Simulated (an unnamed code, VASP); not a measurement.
Two plane-wave programs on GaSb

Contents of INCAR:

```
SYSTEM = GaSb
PREC     = Accurate       ! precision mode
ENCUT    = 500            ! plane-wave cutoff, eV
EDIFF    = 1E-6           ! SCF threshold, eV
ISMEAR   = 0              ! smearing method
SIGMA    = 0.15           ! smearing width, eV
LREAL    = .FALSE.        ! projectors in reciprocal space
LASPH    = .TRUE.         ! aspherical terms in the spheres
NELM     = 120            ! most SCF steps
ALGO     = Normal         ! electronic algorithm
ISIF     = 2              ! what is computed and relaxed
LWAVE    = .FALSE.        ! write WAVECAR
LCHARG   = .TRUE.         ! write CHGCAR
GGA      = PE             ! functional
LELF     = .TRUE.         ! ELF
LVHAR    = .TRUE.       
NBANDS   = 16             ! bands
GGA_COMPAT= .FALSE.
```

Contents of KPOINTS:

```
Automatic mesh
0
G
  12 12 12
  0 0 0
```

The input POSCAR:

```
GaSb
1.0
    0.0000000000      3.2211903400      3.0501413111
    3.0501413111      0.0000000000      3.0501413111
    3.0501413111      3.2211903400      0.0000000000
Ga Sb
1 1
Direct
    0.0000000000      0.0000000000      0.0000000000
    0.7500000000      0.7500000000      0.7500000000
```

Input for the unnamed code:

```yaml
crystal:
  lattice:
    - [0.0, 3.22119034, 3.0501413111]
    - [3.0501413111, 0.0, 3.0501413111]
    - [3.0501413111, 3.22119034, 0.0]
  atoms:
    - { symbol: Ga, position: [0.0, 0.0, 0.0] }
    - { symbol: Sb, position: [0.75, 0.75, 0.75] }
basis:
  ecutwfc: 420
kpoints:
  mp_grid: { grid: [12, 12, 12] }
hamiltonian:
  xc: pbe
  pseudopotentials: { kind: paw, paw: { folder: soft_1 } }
scf:
  occupations: { method: gaussian, width: 0.15 }
output:
  forces: true
  stress: true
  eigenvalues: true
```

Change from the starting cell: strain +e along x and -e along y +0.0000, strain +e along z and -e/2 along x and y +0.0367.

Alike in both runs: task single point; functional PBE; k mesh 12 × 12 × 12; occupations gaussian, width 0.15 eV; no spin polarisation.

```csv
,VASP,unnamed code
version,VASP 6.6.1,unnamed code
potentials or method,"VASP PAW PBE potentials, release 64 (Ga_d, Sb)","scalar-relativistic, plane waves, PAW"
plane-wave cutoff (eV),500,420
valence electrons in the cell,18,28
```

|  | VASP | unnamed code | unnamed code less VASP |
| --- | --- | --- | --- |
| gap on the k mesh at the Fermi level (eV) | none | none | - |
| pressure (GPa) | 0.1 | 0.0 | -0.06 |
| traceless stress, the component that is largest in VASP (GPa) | -1.65 | -1.66 | -0.003 |

A gap of «none» marks a metal or a gap that the smearing closes. VASP's potentials hold 18 valence electrons a cell and the unnamed code's 28, so a difference there can come from the potentials and not from the codes.

Neither program's run includes spin-orbit coupling.

Run times:

|  | unnamed code | VASP |
| --- | --- | --- |
| wall time | 7.3 s | not given |
| run on | 1 thread | 1 core |
| processor | Intel Xeon 6975P-C (Granite Rapids) | Intel Xeon 6975P-C (Granite Rapids) |
| launch command | `dft run input.yaml --threads 1 --pin off --max-ram 2048MiB --backend cpu --events-out ev --progress --plain --runs-dir out` | `mpirun -np 1 vasp_std > vasp.out` |

Each time is that of a single run on a host shared with other jobs, which can slow it. A run may also have computed things that aren't shown. The unnamed code was a development build. These times show the scale of the cost.
